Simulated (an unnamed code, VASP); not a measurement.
# One calculation of CaC2, two programs

INCAR

```
SYSTEM = CaC2
PREC     = Accurate       ! precision mode
ENCUT    = 600            ! plane-wave cutoff, eV
EDIFF    = 1E-6           ! SCF threshold, eV
ISMEAR   = 0              ! smearing method
SIGMA    = 0.05           ! smearing width, eV
LREAL    = .False.        ! projectors in reciprocal space
LASPH    = .True.         ! aspherical terms in the spheres
NELM     = 120            ! most SCF steps
ALGO     = Normal         ! electronic algorithm
ISIF     = 2              ! what is computed and relaxed
LWAVE    = .False.        ! write WAVECAR
LCHARG   = .False.        ! write CHGCAR
GGA      = CA             ! functional
NBANDS   = 16             ! bands
GGA_COMPAT= .False.
```

KPOINTS

```
Automatic mesh
0
Gamma
  10 10 10
  0 0 0
```

File POSCAR:

```
CaC2
1.0
   -1.7849758499      1.7849758499      3.2957511584
    1.7849758499     -1.7849758499      3.2957511584
    1.7849758499      1.7849758499     -3.2957511584
Ca C
1 2
Direct
    0.0000000000      0.0000000000      0.0000000000
    0.5996770466      0.5996770466      0.0000000000
    0.4003229534      0.4003229534      0.0000000000
```

Input for the unnamed code:

```yaml
crystal:
  lattice:
    - [-1.7849758499, 1.7849758499, 3.2957511584]
    - [1.7849758499, -1.7849758499, 3.2957511584]
    - [1.7849758499, 1.7849758499, -3.2957511584]
  atoms:
    - { symbol: Ca, position: [0.0, 0.0, 0.0] }
    - { symbol: C, position: [0.5996770466, 0.5996770466, 0.0] }
    - { symbol: C, position: [0.4003229534, 0.4003229534, 0.0] }
basis:
  ecutwfc: 420
kpoints:
  mp_grid: { grid: [10, 10, 10] }
hamiltonian:
  xc: lda
scf:
  occupations: { method: gaussian, width: 0.05 }
output:
  forces: true
  stress: true
  eigenvalues: true
```

Change from the starting cell: strain -0.050 along x and y, +0.050 along z, atoms carried along.

Alike in both runs: task single point; functional LDA; k mesh 10 × 10 × 10; occupations gaussian, width 0.05 eV; no spin polarisation.

```csv
,VASP,unnamed code
version,VASP 6.6.1,unnamed code
potentials or method,"VASP PAW LDA potentials, release 64 (Ca_sv, C)","scalar-relativistic, plane waves, PAW"
plane-wave cutoff (eV),600,420
valence electrons in the cell,18,18
```

The unnamed code gave:

```
gap on the k mesh at the Fermi level (eV)                     : 0.07
least direct gap on the mesh (eV)                             : 1.43
pressure (GPa)                                                : -2.5
traceless stress, the component that is largest in VASP (GPa) : -24.20
rms of the force components (eV/Å)                            : 1.809
```

**Question.** Estimate VASP's values.

**Answer.** gap on the k mesh at the Fermi level (eV): 0.06; least direct gap on the mesh (eV): 1.41; pressure (GPa): -2.1; traceless stress, the component that is largest in VASP (GPa): -24.08; rms of the force components (eV/Å): 1.767.

LDA's correlation is that of Perdew and Zunger in VASP and of Perdew and Wang (1992) in the unnamed code. Atom by atom the forces differ by 0.042 eV/Å (rms over components).
